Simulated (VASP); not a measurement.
# CrGaPd3 (Pm-3m) in VASP: notebook

Runs on CrGaPd3. Level: PBE. Tasks: single point, relaxation of cell and atoms.

Program: VASP 6.6.1. These are calculated values, not measurements. Logs are shortened: lines on timing, memory, paths and dates and some standing lists are left out, and cuts for length are marked.

## Step 1: The cell of the first run

It takes space group Pm-3m (No. 221, cubic). The conventional cell has a = 4.589 Å, b = 4.589 Å, c = 4.589 Å, α = 90.00°, β = 90.00°, γ = 90.00°. Within 3.0 Å of Cr (site symmetry m-3m) lie 6 Pd at 2.29 Å. Within 4.3 Å of Ga (site symmetry m-3m) lie 12 Pd at 3.25 Å and 8 Cr at 3.97 Å. Within 3.0 Å of Pd (site symmetry 4/mmm) lie 2 Cr at 2.29 Å.

## Step 2: Single point, PBE

Contents of INCAR:

```
SYSTEM = CrGaPd3
  PREC = Accurate
  ENCUT = 520
  EDIFF = 1E-6
  ISMEAR = 0
  SIGMA = 0.1
  LREAL = .FALSE.
  LASPH = .TRUE.
  NELM = 80
  ALGO = Normal
  ISIF = 2
  LWAVE = .FALSE.
  LCHARG = .FALSE.
  GGA = PE
  NBANDS = 36
```

Contents of KPOINTS:

```
regular mesh
0
G
  4 4 4
  0 0 0
```

Contents of POSCAR:

```
CrGaPd3
1.0
    4.5894088397      0.0000000000      0.0000000000
    0.0000000000      4.5894088397      0.0000000000
    0.0000000000      0.0000000000      4.5894088397
Cr Ga Pd
1 1 3
Direct
    0.5000000000      0.5000000000      0.5000000000
    0.0000000000      0.0000000000      0.0000000000
    0.0000000000      0.5000000000      0.5000000000
    0.5000000000      0.0000000000      0.5000000000
    0.5000000000      0.5000000000      0.0000000000
```

Potentials or basis: VASP PAW PBE potentials, release 64 (Cr_pv, Ga_d, Pd).

Launch:

```sh
$ cat potpaw_PBE.64/Cr_pv/POTCAR potpaw_PBE.64/Ga_d/POTCAR potpaw_PBE.64/Pd/POTCAR > POTCAR
$ mpirun -np 1 vasp_std > vasp.out
```

OUTCAR:

```text
SYSTEM = CrGaPd3
   PREC = Accurate
   ENCUT = 520
   EDIFF = 1E-6
   ISMEAR = 0
   LREAL = .FALSE.
   LASPH = .TRUE.
   NELM = 80
   ISIF = 2
   GGA = PE

 ion  position               nearest neighbor table
   1  0.500  0.500  0.500-   3 2.29   4 2.29   5 2.29   5 2.29   4 2.29   3 2.29
   2  0.000  0.000  0.000-
   3  0.000  0.500  0.500-   1 2.29   1 2.29   5 3.25   5 3.25   4 3.25   4 3.25   4 3.25   5 3.25
                             5 3.25   4 3.25
   4  0.500  0.000  0.500-   1 2.29   1 2.29   5 3.25   5 3.25   3 3.25   3 3.25   5 3.25   5 3.25
                             3 3.25   3 3.25
   5  0.500  0.500  0.000-   1 2.29   1 2.29   4 3.25   3 3.25   3 3.25   4 3.25   4 3.25   4 3.25
                             3 3.25   3 3.25

  LATTYP: Found a simple cubic cell.
 ALAT       =     4.5894088397

  Lattice vectors:

 A1 = (   4.5894088397,   0.0000000000,   0.0000000000)
 A2 = (   0.0000000000,   4.5894088397,   0.0000000000)
 A3 = (   0.0000000000,   0.0000000000,   4.5894088397)

Analysis of symmetry for initial positions (statically):
=====================================================================
 Subroutine PRICEL returns:
 Original cell was already a primitive cell.

 Routine SETGRP: Setting up the symmetry group for a
 simple cubic supercell.

 Subroutine GETGRP returns: Found 48 space group operations
 (whereof 48 operations were pure point group operations)
 out of a pool of 48 trial point group operations.

The static configuration has the point symmetry O_h .

Analysis of symmetry for dynamics (positions and initial velocities):
=====================================================================
 Subroutine PRICEL returns:
 Original cell was already a primitive cell.

 Routine SETGRP: Setting up the symmetry group for a
 simple cubic supercell.

 Subroutine GETGRP returns: Found 48 space group operations
 (whereof 48 operations were pure point group operations)
 out of a pool of 48 trial point group operations.

The dynamic configuration has the point symmetry O_h .

 Subroutine INISYM returns: Found 48 space group operations
 (whereof 48 operations are pure point group operations),
 and found     1 'primitive' translations

----------------------------------------------------------------------------------------

                                     Primitive cell

  volume of cell :      96.6652

  direct lattice vectors                    reciprocal lattice vectors
     4.589408840  0.000000000  0.000000000     0.217892987  0.000000000  0.000000000
     0.000000000  4.589408840  0.000000000     0.000000000  0.217892987  0.000000000
     0.000000000  0.000000000  4.589408840     0.000000000  0.000000000  0.217892987

  length of vectors
     4.589408840  4.589408840  4.589408840     0.217892987  0.217892987  0.217892987

  position of ions in fractional coordinates (direct lattice)
     0.500000000  0.500000000  0.500000000
     0.000000000  0.000000000  0.000000000
     0.000000000  0.500000000  0.500000000
     0.500000000  0.000000000  0.500000000
     0.500000000  0.500000000  0.000000000

  ion indices of the primitive-cell ions
   primitive index   ion index
                 1           1
                 2           2
                 3           3
                 4           4
                 5           5

----------------------------------------------------------------------------------------

 KPOINTS: regular mesh

Automatic generation of k-mesh.
 Grid dimensions read from file:
 generate k-points for:    4    4    4

 Generating k-lattice:

  Cartesian coordinates                     Fractional coordinates (reciprocal lattice)
     0.054473247  0.000000000  0.000000000     0.250000000  0.000000000  0.000000000
     0.000000000  0.054473247  0.000000000     0.000000000  0.250000000  0.000000000
     0.000000000  0.000000000  0.054473247     0.000000000  0.000000000  0.250000000

  Length of vectors
     0.054473247  0.054473247  0.054473247

  Shift w.r.t. Gamma in fractional coordinates (k-lattice)
     0.000000000  0.000000000  0.000000000

 Subroutine IBZKPT returns following result:
 ===========================================

 Found     10 irreducible k-points:

 Following reciprocal coordinates:
            Coordinates               Weight
  0.000000  0.000000  0.000000      1.000000
  0.250000  0.000000  0.000000      6.000000
  0.500000  0.000000  0.000000      3.000000
  0.250000  0.250000  0.000000     12.000000
  0.500000  0.250000  0.000000     12.000000
  0.500000  0.500000  0.000000      3.000000
  0.250000  0.250000  0.250000      8.000000
  0.500000  0.250000  0.250000     12.000000
  0.500000  0.500000  0.250000      6.000000
  0.500000  0.500000  0.500000      1.000000
   k-points           NKPTS =     10   k-points in BZ     NKDIM =     10   number of bands    NBANDS=     36
   number of dos      NEDOS =    301   number of ions     NIONS =      5
   total plane-waves  NPLWV =  46656
   dimension x,y,z NGX =    36 NGY =   36 NGZ =   36
   dimension x,y,z NGXF=    72 NGYF=   72 NGZF=   72
   ions per type =               1   1   3
   NGX,Y,Z   is equivalent  to a cutoff of  13.04, 13.04, 13.04 a.u.
   NGXF,Y,Z  is equivalent  to a cutoff of  26.08, 26.08, 26.08 a.u.
 SYSTEM =  CrGaPd3
   PREC   = accura    normal or accurate (medium, high low for compatibility)
   ISTART =      0    job   : 0-new  1-cont  2-samecut
   ICHARG =      2    charge: 1-file 2-atom 10-const
   ISPIN  =      1    spin polarized calculation?
   LNONCOLLINEAR =      F non collinear calculations
   LSORBIT =      F    spin-orbit coupling
   LASPH  =      T    aspherical Exc in radial PAW
   ENCUT  =  520.0 eV  38.22 Ry    6.18 a.u.   8.53  8.53  8.53*2*pi/ulx,y,z
   NELM   =     80;   NELMIN=  2; NELMDL= -5     # of ELM steps
   EDIFF  = 0.1E-05   stopping-criterion for ELM
   LREAL  =      F    real-space projection
   EDIFFG = 0.1E-04   stopping-criterion for IOM
   NSW    =      0    number of steps for IOM
   IBRION =     -1    ionic relax: 0-MD 1-quasi-New 2-CG
   NFREE  =      0    steps in history (QN), initial steepest desc. (CG)
   ISIF   =      2    stress and relaxation
   ISYM   =      2    0-nonsym 1-usesym 2-fastsym
   POTIM  = 0.5000    time-step for ionic-motion
   TEBEG  =    0.0;   TEEND  =   0.0 temperature during run
   PSTRESS=    0.0 pullay stress
   NELECT =      55.0000    total number of electrons
   NUPDOWN=      -1.0000    fix difference up-down
   EMIN   =  10.00;   EMAX   =-10.00  energy-range for DOS
   EFERMI =   0.00;   METHOD = LEGACY
   ISMEAR =     0;   SIGMA  =   0.10  broadening in eV -4-tet -1-fermi 0-gaus
   EFERMI_NEDOS =   21; number of points for ismear=-14 and -15
   IALGO  =     38    algorithm
   IMIX   =      4    mixing-type and parameters
     AMIX     =   0.40;   BMIX     =  1.00
     AMIX_MAG =   1.60;   BMIX_MAG =  1.00
  volume/ion in A,a.u.               =      19.33       130.47
  Fermi-wavevector in a.u.,A,eV,Ry     =   1.356560  2.563527 25.038187  1.840255
  Thomas-Fermi vector in A             =   2.483553
   LORBIT       =      0    0 simple, 1 ext, 2 COOP (PROOUT), +10 PAW based schemes
   GGA     = PE    functional components
   LHFCALC =     F    Hartree Fock is set to
   AEXX    =    0.0000 exact exchange contribution
   IVDW    =     0    specifies the selected vdW correction
   LEPSILON=     F    determine dielectric tensor
   LRPA    =     F    only Hartree local field effects (RPA)
 non-spin polarized calculation
 Gauss-broadening in eV      SIGMA  =   0.10
  energy-cutoff  :      520.00
  volume of cell :       96.67
 maximum number of plane-waves:      2624
 NGX is ok and might be reduce to    36
   NGX = 17   NGY = 17   NGZ = 17

 number of electron      54.9999992 magnetization

 Free energy of the ion-electron system (eV)
  ---------------------------------------------------
  ext. energy  EPLUGINS =         0.00000000
  ---------------------------------------------------
  free energy    TOTEN  =       -24.25241999 eV

  energy without entropy =      -24.22618643  energy(sigma->0) =      -24.23930321

 E-fermi :   6.3432     XC(G=0): -11.1133

 val. band max:        6.2794711924   @ k =   0.5000   0.2500   0.2500
 cond. band min:       6.3686832592   @ k =   0.5000   0.2500   0.2500
 fundamental gap:      0.0892120668
 Fermi energy:         6.3432136653

 k-point     1 :       0.0000    0.0000    0.0000
  band No.  band energies     occupation
      1     -37.0896      2.00000
      2     -37.0896      2.00000
      3     -37.0896      2.00000
      4      -8.3575      2.00000
      5      -8.3575      2.00000
      6      -8.3554      2.00000
[... 28 lines left out ...]
     35      12.0135      0.00000
     36      12.0161      0.00000

 k-point     2 :       0.2500    0.0000    0.0000
  band No.  band energies     occupation
      1     -37.1038      2.00000
      2     -37.0899      2.00000
      3     -37.0899      2.00000
      4      -8.3568      2.00000
      5      -8.3552      2.00000
      6      -8.3552      2.00000
[... 28 lines left out ...]
     35      11.4620      0.00000
     36      11.4620      0.00000

 k-point     3 :       0.5000    0.0000    0.0000
  band No.  band energies     occupation
      1     -37.1180      2.00000
      2     -37.0901      2.00000
      3     -37.0901      2.00000
      4      -8.3561      2.00000
      5      -8.3550      2.00000
      6      -8.3550      2.00000
[... 28 lines left out ...]
     35       9.7173      0.00000
     36      11.6857      0.00000
[... 196 lines left out ...]
 k-point     9 :       0.5000    0.5000    0.2500
  band No.  band energies     occupation
      1     -37.1189      2.00000
      2     -37.1189      2.00000
      3     -37.1050      2.00000
      4      -8.3586      2.00000
      5      -8.3568      2.00000
      6      -8.3568      2.00000
[... 28 lines left out ...]
     35       9.3781      0.00000
     36       9.7661      0.00000

 k-point    10 :       0.5000    0.5000    0.5000
  band No.  band energies     occupation
      1     -37.1192      2.00000
      2     -37.1192      2.00000
      3     -37.1192      2.00000
      4      -8.3587      2.00000
      5      -8.3587      2.00000
      6      -8.3587      2.00000
[... 28 lines left out ...]
     35       7.7809      0.00000
     36       7.7809      0.00000

------------------------ aborting loop because EDIFF is reached ----------------------------------------

  FORCE on cell =-STRESS in cart. coord.  units (eV):
  Direction    XX          YY          ZZ          XY          YZ          ZX
  --------------------------------------------------------------------------------------
  -------------------------------------------------------------------------------------
  Total       -0.0134816     -0.0134816     -0.0134816      0.0000000      0.0000000     -0.0000000
  in kB       -0.2234507     -0.2234507     -0.2234507      0.0000000      0.0000000     -0.0000000
  external PRESSURE =      -0.2234507 kB  Pullay stress =       0.0000000 kB

 VOLUME and BASIS-vectors are now :
 -----------------------------------------------------------------------------
  energy-cutoff  :      520.00
  volume of cell :       96.67
      direct lattice vectors                 reciprocal lattice vectors
     4.589408840  0.000000000  0.000000000     0.217892987  0.000000000  0.000000000
     0.000000000  4.589408840  0.000000000     0.000000000  0.217892987  0.000000000
     0.000000000  0.000000000  4.589408840     0.000000000  0.000000000  0.217892987

 POSITION                                       TOTAL-FORCE (eV/Angst)
 -----------------------------------------------------------------------------------
      2.29470      2.29470      2.29470         0.000000      0.000000      0.000000
      0.00000      0.00000      0.00000         0.000000      0.000000      0.000000
      0.00000      2.29470      2.29470         0.000000      0.000000      0.000000
      2.29470      0.00000      2.29470         0.000000      0.000000      0.000000
      2.29470      2.29470      0.00000         0.000000      0.000000      0.000000
 -----------------------------------------------------------------------------------
    total drift:                                0.000000      0.000000      0.000000

  FREE ENERGIE OF THE ION-ELECTRON SYSTEM (eV)
  ---------------------------------------------------
  free  energy   TOTEN  =       -24.2524199881 eV

  energy  without entropy=      -24.2261864257  energy(sigma->0) =      -24.23930321
```

Wall time 20 s (1 thread of AMD EPYC 9R45 (Zen 5), shared host); peak memory 0.18 GiB.

Results:

- Free energy: -24.2524 eV
- Pressure: 0.0 GPa
- Band gap on the k mesh: zero (an odd number of electrons rules out a gap without spin polarisation)

Caveat: the run has no spin polarisation. Spin polarisation is off, so any magnetic state and its effect on volume and gap are missing.

## Step 3: Relaxation of cell and atoms, PBE

This run uses another cell than the first one, of 13.66 Å³/atom.

Contents of INCAR:

```
PREC     = Accurate       # precision mode
ENCUT    = 600            # plane-wave cutoff, eV
EDIFF    = 1E-6           # SCF threshold, eV
ISMEAR   = 0              # smearing method
SIGMA    = 0.1            # smearing width, eV
LREAL    = False          # projectors in reciprocal space
LASPH    = True           # aspherical terms in the spheres
NELM     = 80             # most SCF steps
ALGO     = Normal         # electronic algorithm
ISIF     = 3              # what is computed and relaxed
LWAVE    = False          # write WAVECAR
LCHARG   = False          # write CHGCAR
GGA      = PE             # functional
IBRION   = 2              # ionic algorithm
NSW      = 90             # ionic steps
EDIFFG   = -0.04          # ionic threshold
```

Contents of KPOINTS:

```
Automatic mesh
0
Gamma
  4 4 4
```

POSCAR: that of step 2 with these lines changed.

```diff
@@ -2,5 +2,5 @@
 1.0
-    4.5894088397      0.0000000000      0.0000000000
-    0.0000000000      4.5894088397      0.0000000000
-    0.0000000000      0.0000000000      4.5894088397
+    4.0874514762      0.0000000000      0.0000000000
+    0.0000000000      4.0874514762      0.0000000000
+    0.0000000000      0.0000000000      4.0874514762
 Cr Ga Pd
```

Potentials or basis: VASP PAW PBE potentials, release 64 (Cr_pv, Ga_d, Pd).

Launch:

```sh
$ cat potpaw_PBE.64/Cr_pv/POTCAR potpaw_PBE.64/Ga_d/POTCAR potpaw_PBE.64/Pd/POTCAR > POTCAR
$ mpirun -np 1 vasp_std > vasp.out
```

It took 88 s on 1 thread of AMD EPYC 9R45 (Zen 5), shared host; peak memory 0.19 GiB.

It converged, with:

- Free energy: -24.2385 eV
- Relaxed volume: 19.29 Å³/atom
- Relaxed cell: a = 4.586 Å, b = 4.586 Å, c = 4.586 Å, α = 90.00°, β = 90.00°, γ = 90.00°
- Space group after relaxing (to 0.1 Å): Pm-3m (No. 221)
- Energy gained by relaxing: 924.5 meV/atom
- Ionic steps: 5
- Pressure after relaxing: 0.1 GPa
- Band gap on the k mesh: zero (an odd number of electrons rules out a gap without spin polarisation)

The path:
```
step  energy change (eV)  largest force (eV/Å)  pressure (GPa)  volume (Å³)
   1              0.0000                0.0000           74.09        68.29
   2             -1.0635                0.0000          -12.77       151.66
   3             -4.5757                0.0000           -2.02        99.09
   4             -4.6187                0.0000           -1.04        97.77
   5             -4.6226                0.0000            0.14        96.45
```

Final structure:
```
Cr Ga Pd
1.0
     4.58596    0.00000    0.00000
     0.00000    4.58596    0.00000
     0.00000    0.00000    4.58596
Cr Ga Pd
1 1 3
Direct
  0.50000 0.50000 0.50000
  0.00000 0.00000 0.00000
  0.00000 0.50000 0.50000
  0.50000 0.00000 0.50000
  0.50000 0.50000 0.00000
```

Levels at points of the mesh, in eV from the Fermi level:
| k point | band 24 | band 25 | band 26 | band 27 | band 28 | band 29 | band 30 | band 31 |
| --- | --- | --- | --- | --- | --- | --- | --- | --- |
| (0.00, 0.00, 0.00) | -1.58 | 0.12 | 0.12 | 0.12 | 0.41 | 0.87 | 0.87 | 1.11 |
| (0.50, 0.00, 0.00) | -2.10 | -2.02 | -0.40 | 0.53 | 0.53 | 0.81 | 1.00 | 1.10 |
| (0.50, 0.50, 0.00) | -2.10 | -1.84 | -1.01 | -0.89 | -0.89 | -0.83 | 0.03 | 0.50 |
| (0.50, 0.50, 0.50) | -1.85 | -1.85 | -1.85 | -1.10 | -1.09 | -0.98 | -0.98 | 0.58 |

Caveat: the k points lie up to 0.34 Å⁻¹ apart in the final cell, too coarse for converged energies and pressures of a metal; the volume moved by over 15 % at a fixed basis, so the end points are rough; the run has no spin polarisation. Spin polarisation is off, so any magnetic state and its effect on volume and gap are missing.

(Part 1 of 2 ends here.)
